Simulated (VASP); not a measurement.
A run of VASP 6.6.1:

INCAR

```
SYSTEM = MoHSeS
PREC     = Accurate       ! precision mode
ENCUT    = 520            ! plane-wave cutoff, eV
EDIFF    = 1E-7           ! SCF threshold, eV
ISMEAR   = 0              ! smearing method
SIGMA    = 0.1            ! smearing width, eV
LREAL    = .False.        ! projectors in reciprocal space
LASPH    = .True.         ! aspherical terms in the spheres
NELM     = 150            ! most SCF steps
ALGO     = Normal         ! electronic algorithm
ISIF     = 2              ! what is computed and relaxed
LWAVE    = .False.        ! write WAVECAR
LCHARG   = .False.        ! write CHGCAR
ISPIN    = 2              ! spin polarisation
MAGMOM   = 0 0 0 1        ! initial moments
LORBIT   = 11             ! projections on sites
LMAXMIX  = 4              ! l up to which the mixer works
LDIPOL   = .True.       
IDIPOL   = 3            
DIPOL    = 0.5 0.5 0.340
GGA      = PE             ! functional
IVDW     = 12             ! dispersion correction
IBRION   = 2              ! ionic algorithm
NSW      = 36             ! ionic steps
EDIFFG   = -0.025         ! ionic threshold
```

File KPOINTS:

```
Automatic mesh
0
Gamma
  9 9 1
  0 0 0
```

POSCAR

```
MoHSeS
1.0
    3.1742275654      0.0000000000      0.0000000000
   -1.5871137827      2.7489617091      0.0000000000
    0.0000000000      0.0000000000     18.8593381646
Mo S Se H
1 1 1 1
Selective dynamics
Direct
    0.0000000000      0.0000000000      0.3074725839  F F F
    0.3333333333      0.6666666667      0.3902225041  F F F
    0.6666666667      0.3333333333      0.2120965203  F F F
    0.6666666667      0.8333333333      0.4502362811  F F T
```

Potentials or basis: VASP PAW PBE potentials, release 64 (Mo_sv, S, Se, H).

Launch:

```bash
$ cat potpaw_PBE.64/Mo_sv/POTCAR potpaw_PBE.64/S/POTCAR potpaw_PBE.64/Se/POTCAR potpaw_PBE.64/H/POTCAR > POTCAR
$ mpirun -np 1 vasp_std > vasp.out
```

Hardware: 1 thread of Intel(R) Xeon(R) 6975P-C (Granite Rapids) (shared host).

Task: How long does it take, and how much memory?

Result: Wall time 4.2 min on 1 thread of Intel(R) Xeon(R) 6975P-C (Granite Rapids), on a shared host, peak memory 0.43 GiB. Counts: scf iterations 52, k points 25, ion steps 3.
